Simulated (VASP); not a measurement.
A run of VASP 6.6.1:

INCAR

```
PREC = Accurate
ENCUT = 520
EDIFF = 1E-6
ISMEAR = -1
SIGMA = 0.01
LREAL = Auto
LASPH = True
NELM = 120
ALGO = Normal
ISIF = 2
LWAVE = False
LCHARG = False
GGA = PE
NELECT = 466.0
NBANDS = 266
GGA_COMPAT = False
```

The input KPOINTS:

```
Automatic mesh
0
Gamma
  1 1 1
  0.25 0.25 0.25
```

File POSCAR:

```
CuW17S36
1.0
    9.3812494643     -0.0000000850      0.0000000000
   -4.6906246585      8.1244003979      0.0000000000
    0.0000000000      0.0000000000     12.1647637133
W S Cu
17 36 1
Direct
    0.1111111089      0.2222222211      0.2500000000
    0.2222222189      0.1111111111      0.7500000000
    0.1111111122      0.5555555578      0.2500000000
    0.2222222189      0.4444444411      0.7500000000
    0.1111111122      0.8888888878      0.2500000000
    0.2222222222      0.7777777778      0.7500000000
    0.4444444422      0.2222222178      0.2500000000
    0.5555555589      0.1111111111      0.7500000000
    0.4444444422      0.5555555578      0.2500000000
    0.4444444422      0.8888888878      0.2500000000
    0.5555555589      0.7777777811      0.7500000000
    0.7777777789      0.2222222211      0.2500000000
    0.8888888889      0.1111111111      0.7500000000
    0.7777777822      0.5555555578      0.2500000000
    0.8888888889      0.4444444411      0.7500000000
    0.7777777789      0.8888888911      0.2500000000
    0.8888888889      0.7777777811      0.7500000000
    0.1111111089      0.2222222211      0.6215924400
    0.2222222189      0.1111111111      0.1215924400
    0.1111111089      0.2222222211      0.8784075600
    0.2222222189      0.1111111111      0.3784075600
    0.1111111122      0.5555555578      0.6215924400
    0.2222222189      0.4444444411      0.1215924400
    0.1111111122      0.5555555578      0.8784075600
    0.2222222189      0.4444444411      0.3784075600
    0.1111111122      0.8888888878      0.6215924400
    0.2222222222      0.7777777778      0.1215924400
    0.1111111122      0.8888888878      0.8784075600
    0.2222222222      0.7777777778      0.3784075600
    0.4444444422      0.2222222178      0.6215924400
    0.5555555589      0.1111111111      0.1215924400
    0.4444444422      0.2222222178      0.8784075600
    0.5555555589      0.1111111111      0.3784075600
    0.4444444422      0.5555555578      0.6215924400
    0.5555555556      0.4444444444      0.1215924400
    0.4444444422      0.5555555578      0.8784075600
    0.5555555556      0.4444444444      0.3784075600
    0.4444444422      0.8888888878      0.6215924400
    0.5555555589      0.7777777811      0.1215924400
    0.4444444422      0.8888888878      0.8784075600
    0.5555555589      0.7777777811      0.3784075600
    0.7777777789      0.2222222211      0.6215924400
    0.8888888889      0.1111111111      0.1215924400
    0.7777777789      0.2222222211      0.8784075600
    0.8888888889      0.1111111111      0.3784075600
    0.7777777822      0.5555555578      0.6215924400
    0.8888888889      0.4444444411      0.1215924400
    0.7777777822      0.5555555578      0.8784075600
    0.8888888889      0.4444444411      0.3784075600
    0.7777777789      0.8888888911      0.6215924400
    0.8888888889      0.7777777811      0.1215924400
    0.7777777789      0.8888888911      0.8784075600
    0.8888888889      0.7777777811      0.3784075600
    0.5555555556      0.4444444444      0.7500000000
```

Potentials or basis: VASP PAW PBE potentials, release 64 (W_sv, S, Cu).

The run is started by

```console
$ cat potpaw_PBE.64/W_sv/POTCAR potpaw_PBE.64/S/POTCAR potpaw_PBE.64/Cu/POTCAR > POTCAR
$ mpirun -np 1 vasp_std > vasp.out
```

Hardware: 1 thread of Intel Xeon 8259CL (shared host).

Problem. Estimate the wall time of this run.

Solution. Run time: 58 min on 1 thread of Intel Xeon 8259CL, with other jobs on the host, peak memory 0.98 GiB. Counts: scf iterations 80, k points 1.
